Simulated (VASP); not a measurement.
Crystal: Sn2H3Br.

```
Sn H Br
1.0
     4.20000    0.00000    0.00000
     0.00000    4.20000    0.00000
     0.00000    0.00000    6.10000
Sn H Br
2 3 1
Direct
  0.00000 0.50000 0.25000
  0.50000 0.00000 0.75000
  0.50000 0.50000 0.50000
  0.00000 0.00000 0.50000
  0.00000 0.00000 0.00000
  0.50000 0.50000 0.00000
```

- Program: VASP 6.6.1
- Task: relaxation of cell and atoms
- Functional: PBE
- Potentials or basis: VASP PAW PBE potentials, release 64 (Sn_d, H, Br)
- Cutoff: 500 eV
- k mesh: 3 × 3 × 2
- Occupations: gaussian, width 0.15 eV
- Spin: no spin polarisation

At the start: pressure 8.2 GPa; volume 17.93 Å³/atom.

Problem. How do energy, volume and symmetry change on relaxing?

Solution. Over 6 steps the energy falls by 193.8 meV/atom and the volume is 19.25 Å³/atom (+7.3 %); space group P-4m2 (No. 115, to 0.1 Å) before and after.

The path:
```csv
step,energy change (eV),largest force (eV/Å),pressure (GPa),volume (Å³)
1,0.0000,3.3268,8.18,107.60
2,-0.9829,1.0415,-0.61,122.50
3,-1.0181,0.6553,-1.89,126.24
4,-1.1022,0.4614,-1.23,122.34
5,-1.1628,0.0962,0.15,115.90
6,-1.1630,0.0747,0.23,115.48
```

Final structure:
```
Sn H Br
1.0
     4.29270    0.00000    0.00000
     0.00000    4.29270    0.00000
     0.00000    0.00000    6.26657
Sn H Br
2 3 1
Direct
  0.00000 0.50000 0.30028
  0.50000 0.00000 0.69972
  0.50000 0.50000 0.50000
  0.00000 0.00000 0.50000
  0.00000 0.00000 0.00000
  0.50000 0.50000 0.00000
```

Caveat: the k points lie up to 0.50 Å⁻¹ apart in the final cell, too coarse for converged energies and pressures of a metal; the relaxation stopped at a loose force limit of 0.08 eV/Å, so its end isn't a converged minimum.

The PBE cell relaxation behind this (6 atoms in its input) took 2.2 min (wall time) on one MPI rank of Intel Xeon 8481C. Command: `mpirun -np 1 vasp_std > vasp.out`. The host was shared, so the time is rough.
